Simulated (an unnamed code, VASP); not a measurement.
AlCo in VASP and in the unnamed code

INCAR

```
SYSTEM = AlCo
PREC     = Accurate       ! precision mode
ENCUT    = 600            ! plane-wave cutoff, eV
EDIFF    = 1E-6           ! SCF threshold, eV
ISMEAR   = -1             ! smearing method
SIGMA    = 0.05           ! smearing width, eV
LREAL    = .FALSE.        ! projectors in reciprocal space
LASPH    = .TRUE.         ! aspherical terms in the spheres
NELM     = 100            ! most SCF steps
ALGO     = Normal         ! electronic algorithm
ISIF     = 3              ! what is computed and relaxed
LWAVE    = .FALSE.        ! write WAVECAR
LCHARG   = .FALSE.        ! write CHGCAR
GGA      = CA             ! functional
IBRION   = 2              ! ionic algorithm
NSW      = 60             ! ionic steps
EDIFFG   = -0.005         ! ionic threshold
```

KPOINTS

```
Automatic mesh
0
G
  16 16 16
  0 0 0
```

POSCAR

```
AlCo
1.0
    2.7872129973      0.0000000000      0.0000000000
    0.0000000000      2.7872129973      0.0000000000
    0.0000000000      0.0000000000      2.7872129973
Co Al
1 1
Direct
    0.0000000000      0.0000000000      0.0000000000
    0.5000000000      0.5000000000      0.5000000000
```

Input for the unnamed code:

```yaml
crystal:
  lattice:
    - [2.7872129973, 0.0, 0.0]
    - [0.0, 2.7872129973, 0.0]
    - [0.0, 0.0, 2.7872129973]
  atoms:
    - { symbol: Co, position: [0.0, 0.0, 0.0] }
    - { symbol: Al, position: [0.5, 0.5, 0.5] }
kpoints:
  mp_grid: { grid: [16, 16, 16] }
scf:
  occupations: { method: fermi_dirac, width: 0.05 }
hamiltonian:
  xc: lda
  pseudopotentials: { kind: paw }
output:
  forces: true
  stress: true
relax:
  f_tol: 0.005
  max_steps: 40
  cell: {}
```

Alike in both runs: task relaxation of cell and atoms; functional LDA; k mesh 16 × 16 × 16; occupations fermi-dirac, width 0.05 eV; no spin polarisation.

|  | VASP | unnamed code |
| --- | --- | --- |
| version | VASP 6.6.1 | unnamed code |
| potentials or method | VASP PAW LDA potentials, release 64 (Co, Al) | PAW with the unnamed code's default frozen-core files, scalar-relativistic |
| plane-wave cutoff (eV) | 600 | 420 |
| valence electrons in the cell | 12 | 20 |

```csv
,VASP,unnamed code,unnamed code less VASP
relaxed volume (Å³/atom),10.92,10.90,-0.017
relaxed length of the cell vector where the two differ most in proportion (Å),2.795,2.794,-0.0014
```

LDA's correlation is that of Perdew and Zunger in VASP and of Perdew and Wang (1992) in the unnamed code. VASP's potentials hold 12 valence electrons a cell and the unnamed code's 20, so a difference there can come from the potentials and not from the codes.

Time and hardware:

|  | VASP | unnamed code |
| --- | --- | --- |
| wall time | not given | 4.1 s |
| run on | 1 core | 3 threads |
| processor | Intel Xeon Platinum 8488C (Sapphire Rapids) | Arm Neoverse V1 |
| launch command | `mpirun -np 1 vasp_std > vasp.out` | `dft run input.yaml --threads 3 --pin off --max-ram 9216MiB --backend cpu --events-out ev --progress --plain --runs-dir out` |

Each run was timed once on a shared host, so it is rough. The unnamed code's time covers its whole relaxation, of 4 steps. The unnamed code was a development build.
